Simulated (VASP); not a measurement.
# NaSr7Ti8O24 (a cell with a defect) in VASP: single point with PBEsol

Aim: the single point of NaSr7Ti8O24 (a cell with a defect) with PBEsol.

All numbers are computed with VASP 6.6.1; they aren't measurements. Logs are shortened: lines on timing, memory, paths and dates and some standing lists are left out, and cuts for length are marked.

## (1) The cell of the first run

The cell holds a defect, 40 atoms: a = 7.783 Å, b = 7.783 Å, c = 7.783 Å, α = 90.00°, β = 90.00°, γ = 90.00°.

## (2) Single point, PBEsol

Input file INCAR:

```
PREC = Accurate ; ENCUT = 520
EDIFF = 1E-6 ; ISMEAR = -1
SIGMA = 0.05 ; LREAL = Auto
LASPH = True ; NELM = 120
ALGO = Normal ; ISIF = 2
LWAVE = False ; LCHARG = False
GGA = PS ; NBANDS = 184
NELECT = 318.0 ; GGA_COMPAT = False
```

Input file KPOINTS:

```
Automatic mesh
0
Gamma
  1 1 1
```

Input file POSCAR:

```
NaSr7Ti8O24
1.0
    7.7828210000      0.0000000000      0.0000000000
    0.0000000000      7.7828210000      0.0000000000
    0.0000000000      0.0000000000      7.7828210000
Sr Na Ti O
7 1 8 24
Direct
    0.0051770000      0.0032550000      0.0035040000
    0.0056740000      0.0018100000      0.5033950000
    0.0035080000      0.5027370000      0.0044210000
    0.0061270000      0.5031690000      0.5037960000
    0.5042050000      0.0041580000      0.0026600000
    0.5054260000      0.0042760000      0.5041100000
    0.5049680000      0.5039920000      0.0049300000
    0.5126030000      0.5112680000      0.5113270000
    0.2571280000      0.2554690000      0.2559160000
    0.2583300000      0.2562290000      0.7526650000
    0.2574670000      0.7523850000      0.2568520000
    0.2582470000      0.7526060000      0.7539350000
    0.7535740000      0.2567300000      0.2567730000
    0.7555070000      0.2565740000      0.7531950000
    0.7543970000      0.7538130000      0.2568310000
    0.7551900000      0.7537280000      0.7541880000
    0.2605890000      0.2301970000      0.9955850000
    0.2292860000      0.2566150000      0.4960560000
    0.2328880000      0.7601730000      0.9960810000
    0.2602530000      0.7321960000      0.4965700000
    0.7328780000      0.2633700000      0.9964560000
    0.7637300000      0.2252720000      0.4969090000
    0.7624810000      0.7287100000      0.9968870000
    0.7362490000      0.7669820000      0.4973140000
    0.9965550000      0.2617160000      0.2319020000
    0.9971640000      0.2276920000      0.7603090000
    0.9972540000      0.7280590000      0.2609220000
    0.9979800000      0.7642520000      0.7326430000
    0.4970470000      0.2244070000      0.2566790000
    0.4978130000      0.2622570000      0.7333310000
    0.4978040000      0.7645640000      0.2289860000
    0.4984970000      0.7306030000      0.7639750000
    0.2295900000      0.9948470000      0.2599150000
    0.2656140000      0.9956980000      0.7312460000
    0.2603080000      0.4953110000      0.2276390000
    0.2267420000      0.4961340000      0.7631570000
    0.7639020000      0.9953280000      0.2287620000
    0.7300650000      0.9961490000      0.7644000000
    0.7313880000      0.4958640000      0.2626440000
    0.7689560000      0.4966440000      0.7321800000
```

Potentials or basis: VASP PAW PBE potentials, release 64 (Sr_sv, Na_pv, Ti_sv, O).

Started as:

```
> cat potpaw_PBE.64/Sr_sv/POTCAR potpaw_PBE.64/Na_pv/POTCAR potpaw_PBE.64/Ti_sv/POTCAR potpaw_PBE.64/O/POTCAR > POTCAR
> mpirun -np 1 vasp_gam > vasp.out
```

OUTCAR:

```text
PREC = Accurate
   ENCUT = 520
   EDIFF = 1E-6
   ISMEAR = -1
   LREAL = Auto
   LASPH = True
   NELM = 120
   ISIF = 2
   GGA = PS
   NELECT = 318.0

 ion  position               nearest neighbor table
   1  0.005  0.003  0.004-  37 2.57  26 2.58  19 2.59  33 2.65  17 2.66  25 2.69  28 2.81  38 2.84
                            23 2.85  21 2.93  34 2.93  27 2.93  16 3.36  12 3.38  14 3.38  15 3.39
   2  0.006  0.002  0.503-  22 2.56  28 2.57  33 2.58  18 2.64  26 2.66  34 2.69  24 2.78  27 2.85
                            37 2.85  20 2.89  25 2.93  38 2.95  15 3.35  11 3.36  16 3.37  12 3.38
   3  0.004  0.503  0.004-  36 2.56  23 2.57  25 2.58  35 2.65  27 2.66  19 2.68  40 2.80  21 2.81
                            26 2.86  17 2.92  39 2.92  28 2.94  14 3.35  13 3.36  16 3.37   9 3.38
   4  0.006  0.503  0.504-  40 2.56  27 2.58  18 2.59  36 2.65  20 2.66  28 2.70  25 2.83  39 2.85
                            22 2.87  35 2.92  26 2.93  24 2.94  13 3.35   9 3.35  14 3.35  11 3.36
   5  0.504  0.004  0.003-  38 2.56  31 2.57  17 2.59  29 2.62  37 2.68  21 2.69  34 2.81  32 2.83
                            19 2.84  30 2.90  33 2.93  23 2.94  12 3.35  10 3.36  16 3.37   9 3.38
   6  0.505  0.004  0.504-  34 2.57  24 2.58  29 2.58  22 2.65  38 2.68  30 2.69  31 2.84  20 2.85
                            33 2.87  18 2.91  32 2.94  37 2.94  15 3.36  11 3.36  10 3.36   9 3.36
   7  0.505  0.504  0.005-  32 2.57  35 2.58  21 2.58  23 2.66  39 2.67  31 2.68  30 2.83  17 2.86
                            36 2.87  19 2.91  29 2.93  40 2.95  12 3.35  10 3.36   9 3.36  13 3.36
   8  0.513  0.511  0.511-   6 3.84   4 3.84   7 3.84   7 3.94   4 3.94   6 3.95
   9  0.257  0.255  0.256-  35 1.88  18 1.88  29 1.88  17 2.04  25 2.04  33 2.04   4 3.35   7 3.36
                             6 3.36   5 3.38   3 3.38   2 3.38   1 3.40
[... 24 lines left out ...]
  27  0.997  0.728  0.261-  15 1.90  11 2.03   4 2.58   3 2.66   2 2.85   1 2.93
  28  0.998  0.764  0.733-  16 1.90  12 2.03   2 2.57   4 2.70   1 2.81   3 2.94
  29  0.497  0.224  0.257-   9 1.88  13 2.01   6 2.58   5 2.62   7 2.93
  30  0.498  0.262  0.733-  10 1.87  14 2.01   6 2.69   7 2.83   5 2.90
  31  0.498  0.765  0.229-  11 1.89  15 2.01   5 2.57   7 2.68   6 2.84
  32  0.498  0.731  0.764-  12 1.88  16 2.01   7 2.57   5 2.83   6 2.94
  33  0.230  0.995  0.260-  11 1.90   9 2.04   2 2.58   1 2.65   6 2.87   5 2.93
  34  0.266  0.996  0.731-  12 1.90  10 2.04   6 2.57   2 2.69   5 2.81   1 2.93
  35  0.260  0.495  0.228-   9 1.88  11 2.01   7 2.58   3 2.65   4 2.92
  36  0.227  0.496  0.763-  10 1.89  12 2.01   3 2.56   4 2.65   7 2.87
  37  0.764  0.995  0.229-  15 1.89  13 2.05   1 2.57   5 2.68   2 2.85   6 2.94
  38  0.730  0.996  0.764-  16 1.90  14 2.04   5 2.56   6 2.68   1 2.84   2 2.95
  39  0.731  0.496  0.263-  13 1.87  15 2.02   7 2.67   4 2.85   3 2.92
  40  0.769  0.497  0.732-  14 1.88  16 2.01   4 2.56   3 2.80   7 2.95

  LATTYP: Found a simple cubic cell.
 ALAT       =     7.7828210000

  Lattice vectors:

 A1 = (   7.7828210000,   0.0000000000,   0.0000000000)
 A2 = (   0.0000000000,   7.7828210000,   0.0000000000)
 A3 = (   0.0000000000,   0.0000000000,   7.7828210000)

Analysis of symmetry for initial positions (statically):
=====================================================================
 Subroutine PRICEL returns:
 Original cell was already a primitive cell.

 Routine SETGRP: Setting up the symmetry group for a
 simple cubic supercell.

 Subroutine GETGRP returns: Found  1 space group operations
 (whereof  1 operations were pure point group operations)
 out of a pool of 48 trial point group operations.

The static configuration has the point symmetry C_1 .

Analysis of symmetry for dynamics (positions and initial velocities):
=====================================================================
 Subroutine PRICEL returns:
 Original cell was already a primitive cell.

 Routine SETGRP: Setting up the symmetry group for a
 simple cubic supercell.

 Subroutine GETGRP returns: Found  1 space group operations
 (whereof  1 operations were pure point group operations)
 out of a pool of 48 trial point group operations.

The dynamic configuration has the point symmetry C_1 .

 Subroutine INISYM returns: Found  1 space group operations
 (whereof  1 operations are pure point group operations),
 and found     1 'primitive' translations

----------------------------------------------------------------------------------------

                                     Primitive cell

  volume of cell :     471.4234

  direct lattice vectors                    reciprocal lattice vectors
     7.782821000  0.000000000  0.000000000     0.128488115  0.000000000  0.000000000
     0.000000000  7.782821000  0.000000000     0.000000000  0.128488115  0.000000000
     0.000000000  0.000000000  7.782821000     0.000000000  0.000000000  0.128488115

  length of vectors
     7.782821000  7.782821000  7.782821000     0.128488115  0.128488115  0.128488115

  position of ions in fractional coordinates (direct lattice)
     0.005177000  0.003255000  0.003504000
     0.005674000  0.001810000  0.503395000
     0.003508000  0.502737000  0.004421000
     0.006127000  0.503169000  0.503796000
     0.504205000  0.004158000  0.002660000
     0.505426000  0.004276000  0.504110000
[... 32 lines left out ...]
     0.731388000  0.495864000  0.262644000
     0.768956000  0.496644000  0.732180000

  ion indices of the primitive-cell ions
   primitive index   ion index
                 1           1
                 2           2
                 3           3
                 4           4
                 5           5
                 6           6
[... 32 lines left out ...]
                39          39
                40          40

----------------------------------------------------------------------------------------

 KPOINTS: Automatic mesh

Automatic generation of k-mesh.
 Grid dimensions read from file:
 generate k-points for:    1    1    1

 Generating k-lattice:

  Cartesian coordinates                     Fractional coordinates (reciprocal lattice)
     0.128488115  0.000000000  0.000000000     1.000000000  0.000000000  0.000000000
     0.000000000  0.128488115  0.000000000     0.000000000  1.000000000  0.000000000
     0.000000000  0.000000000  0.128488115     0.000000000  0.000000000  1.000000000

  Length of vectors
     0.128488115  0.128488115  0.128488115

  Shift w.r.t. Gamma in fractional coordinates (k-lattice)
     0.000000000  0.000000000  0.000000000

 Subroutine IBZKPT returns following result:
 ===========================================

 Found      1 irreducible k-points:

 Following reciprocal coordinates:
            Coordinates               Weight
  0.000000  0.000000  0.000000      1.000000
   k-points           NKPTS =      1   k-points in BZ     NKDIM =      1   number of bands    NBANDS=    184
   number of dos      NEDOS =    301   number of ions     NIONS =     40
   total plane-waves  NPLWV = 216000
   dimension x,y,z NGX =    60 NGY =   60 NGZ =   60
   dimension x,y,z NGXF=   120 NGYF=  120 NGZF=  120
   ions per type =               7   1   8  24
   NGX,Y,Z   is equivalent  to a cutoff of  12.82, 12.82, 12.82 a.u.
   NGXF,Y,Z  is equivalent  to a cutoff of  25.63, 25.63, 25.63 a.u.
 SYSTEM =  unknown system
   PREC   = accura    normal or accurate (medium, high low for compatibility)
   ISTART =      0    job   : 0-new  1-cont  2-samecut
   ICHARG =      2    charge: 1-file 2-atom 10-const
   ISPIN  =      1    spin polarized calculation?
   LNONCOLLINEAR =      F non collinear calculations
   LSORBIT =      F    spin-orbit coupling
   LASPH  =      T    aspherical Exc in radial PAW
   ENCUT  =  520.0 eV  38.22 Ry    6.18 a.u.  14.47 14.47 14.47*2*pi/ulx,y,z
   NELM   =    120;   NELMIN=  2; NELMDL= -5     # of ELM steps
   EDIFF  = 0.1E-05   stopping-criterion for ELM
   LREAL  =      T    real-space projection
   EDIFFG = 0.1E-04   stopping-criterion for IOM
   NSW    =      0    number of steps for IOM
[... 5 lines left out ...]
   TEBEG  =    0.0;   TEEND  =   0.0 temperature during run
   PSTRESS=    0.0 pullay stress
   NELECT =     318.0000    total number of electrons
   NUPDOWN=      -1.0000    fix difference up-down
   EMIN   =  10.00;   EMAX   =-10.00  energy-range for DOS
   EFERMI =   0.00;   METHOD = LEGACY
   ISMEAR =    -1;   SIGMA  =   0.05  broadening in eV -4-tet -1-fermi 0-gaus
   EFERMI_NEDOS =   21; number of points for ismear=-14 and -15
   IALGO  =     38    algorithm
   IMIX   =      4    mixing-type and parameters
     AMIX     =   0.40;   BMIX     =  1.00
     AMIX_MAG =   1.60;   BMIX_MAG =  1.00
  volume/ion in A,a.u.               =      11.79        79.53
  Fermi-wavevector in a.u.,A,eV,Ry     =   1.435754  2.713182 28.046924  2.061391
  Thomas-Fermi vector in A             =   2.555018
   LORBIT       =      0    0 simple, 1 ext, 2 COOP (PROOUT), +10 PAW based schemes
   GGA     = PS    functional components
   LHFCALC =     F    Hartree Fock is set to
   AEXX    =    0.0000 exact exchange contribution
   IVDW    =     0    specifies the selected vdW correction
   LEPSILON=     F    determine dielectric tensor
   LRPA    =     F    only Hartree local field effects (RPA)
 non-spin polarized calculation
  energy-cutoff  :      520.00
  volume of cell :      471.42
 maximum number of plane-waves:      6399
 NGX is ok and might be reduce to    60
   NGX = 29   NGY = 29   NGZ = 29

 number of electron     317.9999940 magnetization

 Free energy of the ion-electron system (eV)
  ---------------------------------------------------
  ext. energy  EPLUGINS =         0.00000000
  ---------------------------------------------------
  free energy    TOTEN  =      -322.99160680 eV

  energy without entropy =     -322.99160678  energy(sigma->0) =     -322.99160679

 E-fermi :   4.8619     XC(G=0): -11.4852

 val. band max:        3.8478528247   @ k =   0.0000   0.0000   0.0000
 cond. band min:       5.8598601948   @ k =   0.0000   0.0000   0.0000
 fundamental gap:      2.0120073700
 Fermi energy:         4.8619105977

 k-point     1 :       0.0000    0.0000    0.0000
  band No.  band energies     occupation
      1     -52.4524      2.00000
      2     -52.4467      2.00000
      3     -52.4452      2.00000
      4     -52.4410      2.00000
      5     -52.4409      2.00000
      6     -52.4382      2.00000
[... 163 lines left out ...]
    170       7.5256      0.00000
    171       7.5471      0.00000
 [bands above 171 left out]

------------------------ aborting loop because EDIFF is reached ----------------------------------------

  FORCE on cell =-STRESS in cart. coord.  units (eV):
  Direction    XX          YY          ZZ          XY          YZ          ZX
  --------------------------------------------------------------------------------------
  -------------------------------------------------------------------------------------
  Total       13.9768895     13.7459874     14.1840708     -0.1386547     -0.2549336     -0.3242723
  in kB       47.5017914     46.7170486     48.2059167     -0.4712311     -0.8664163     -1.1020702
  external PRESSURE =      47.4749189 kB  Pullay stress =       0.0000000 kB

 VOLUME and BASIS-vectors are now :
 -----------------------------------------------------------------------------
  energy-cutoff  :      520.00
  volume of cell :      471.42
      direct lattice vectors                 reciprocal lattice vectors
     7.782821000  0.000000000  0.000000000     0.128488115  0.000000000  0.000000000
     0.000000000  7.782821000  0.000000000     0.000000000  0.128488115  0.000000000
     0.000000000  0.000000000  7.782821000     0.000000000  0.000000000  0.128488115

 POSITION                                       TOTAL-FORCE (eV/Angst)
 -----------------------------------------------------------------------------------
      0.04029      0.02533      0.02727         0.021357      0.012918      0.015216
      0.04416      0.01409      3.91783         0.000910      0.024146      0.041329
      0.02730      3.91271      0.03441         0.023946      0.043517     -0.001573
      0.04769      3.91607      3.92095         0.022043      0.054218      0.046988
      3.92414      0.03236      0.02070         0.039257     -0.002515      0.019994
      3.93364      0.03328      3.92340         0.053267      0.015033      0.050417
[... 32 lines left out ...]
      5.69226      3.85922      2.04411        -0.413545     -0.530045     -0.362256
      5.98465      3.86529      5.69843        -0.209373     -0.534009     -0.398410
 -----------------------------------------------------------------------------------
    total drift:                                0.043030      0.019228      0.044059

  FREE ENERGIE OF THE ION-ELECTRON SYSTEM (eV)
  ---------------------------------------------------
  free  energy   TOTEN  =      -322.9916067983 eV

  energy  without entropy=     -322.9916067783  energy(sigma->0) =     -322.99160679
```

It took 5.7 min on 1 thread of Intel Xeon (Emerald Rapids), shared host; peak memory 0.5 GiB.

Results:

```yaml
Free_energy: -322.9916 eV
Largest_force: 2.489 eV/Å
```

Forces in eV/Å, atoms in the order of the input:
```
Sr   0.021  0.013  0.015
Sr   0.001  0.024  0.041
Sr   0.024  0.044 -0.002
Sr   0.022  0.054  0.047
Sr   0.039 -0.003  0.020
Sr   0.053  0.015  0.050
Sr   0.054  0.049  0.013
Na   0.007  0.009  0.009
Ti   1.447  1.454  1.411
Ti   1.503  1.512  1.009
Ti   1.462  1.074  1.502
Ti   1.541  1.030  1.086
Ti   1.010  1.549  1.452
Ti   1.135  1.542  0.971
Ti   1.030  1.165  1.464
Ti   1.097  1.143  1.111
O   -0.395 -0.518 -0.508
O   -0.560 -0.412 -0.471
O   -0.553 -0.212 -0.552
O   -0.403 -0.401 -0.506
O   -0.391 -0.380 -0.510
O   -0.229 -0.618 -0.475
O   -0.221 -0.438 -0.558
O   -0.392 -0.229 -0.506
O   -0.517 -0.389 -0.500
O   -0.566 -0.566 -0.208
O   -0.516 -0.419 -0.374
O   -0.570 -0.210 -0.411
O   -0.484 -0.573 -0.392
O   -0.524 -0.386 -0.386
O   -0.487 -0.226 -0.583
O   -0.528 -0.422 -0.231
O   -0.510 -0.531 -0.376
O   -0.367 -0.530 -0.387
O   -0.381 -0.496 -0.554
O   -0.608 -0.497 -0.212
O   -0.196 -0.580 -0.541
O   -0.424 -0.577 -0.200
O   -0.414 -0.530 -0.362
O   -0.209 -0.534 -0.398
```

Levels at points of the mesh, in eV from the Fermi level:
| k point | band 155 | band 156 | band 157 | band 158 | band 159 | band 160 | band 161 | band 162 | band 163 | band 164 |
| --- | --- | --- | --- | --- | --- | --- | --- | --- | --- | --- |
| (0.00, 0.00, 0.00) | -1.08 | -1.08 | -1.05 | -1.03 | -1.01 | 1.00 | 1.00 | 1.11 | 1.12 | 1.13 |

Caveat: the k points lie up to 0.81 Å⁻¹ apart, too coarse for converged energies, forces and pressures; the cell carries a net charge on a neutralising background, which shifts energy and pressure; the cell is charged against a uniform background, so pressure and absolute levels hang on convention; the PAW data sets were made with another functional, which shifts forces and pressure a little.
